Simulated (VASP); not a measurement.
A run of VASP 6.6.1 is set up as follows.

The input INCAR:

```
PREC = Accurate
ENCUT = 420
EDIFF = 1E-6
ISMEAR = -1
SIGMA = 0.05
LREAL = F
LASPH = T
NELM = 120
ALGO = Normal
ISIF = 2
LWAVE = F
LCHARG = F
GGA = RP
NBANDS = 48
NELECT = 64.0
GGA_COMPAT = F
```

Contents of KPOINTS:

```
Automatic mesh
0
Gamma
  2 2 2
  0.5 0.5 0.5
```

The input POSCAR:

```
B9P8
1.0
    9.0403780000      0.0000000000      0.0000000000
    0.0000000000      4.5201890000      0.0000000000
    0.0000000000      0.0000000000      4.5201890000
B P
9 8
Direct
    0.0034090000      0.0039930000      0.9913740000
    0.4971970000      0.9978770000      0.0043970000
    0.2499330000      0.5101110000      0.0019730000
    0.7532230000      0.4966640000      0.0043860000
    0.2479350000      0.0074840000      0.5004600000
    0.7493090000      0.0014910000      0.5006700000
    0.9996020000      0.5051770000      0.4967100000
    0.4263990000      0.3499480000      0.4993830000
    0.5710390000      0.6452900000      0.4966100000
    0.1268640000      0.2506900000      0.2462550000
    0.6273120000      0.2440240000      0.2572070000
    0.3744640000      0.7468730000      0.2518540000
    0.8745430000      0.7446250000      0.2467880000
    0.3759220000      0.2545590000      0.7508510000
    0.8754800000      0.2535000000      0.7502940000
    0.1255100000      0.7531870000      0.7532250000
    0.6243100000      0.7489120000      0.7531530000
```

Potentials or basis: VASP PAW PBE potentials, release 64 (B, P).

The run is started by

```bash
$ cat potpaw_PBE.64/B/POTCAR potpaw_PBE.64/P/POTCAR > POTCAR
$ mpirun -np 1 vasp_std > vasp.out
```

(1) What does it give for the largest force?

Answers

(1) 41.496 eV/Å.

Caveat: the k points lie up to 0.70 Å⁻¹ apart; the cell carries a net charge on a neutralising background, which shifts energy and pressure; atoms lie so close that the PAW spheres overlap strongly, which falsifies energies and pressures; the PAW data sets were made with another functional, which shifts forces and pressure a little.

The RPBE single point behind this (17 atoms in its input) needed 69 s (wall time) on one MPI rank of Intel Xeon 8481C. The host was shared with other jobs.
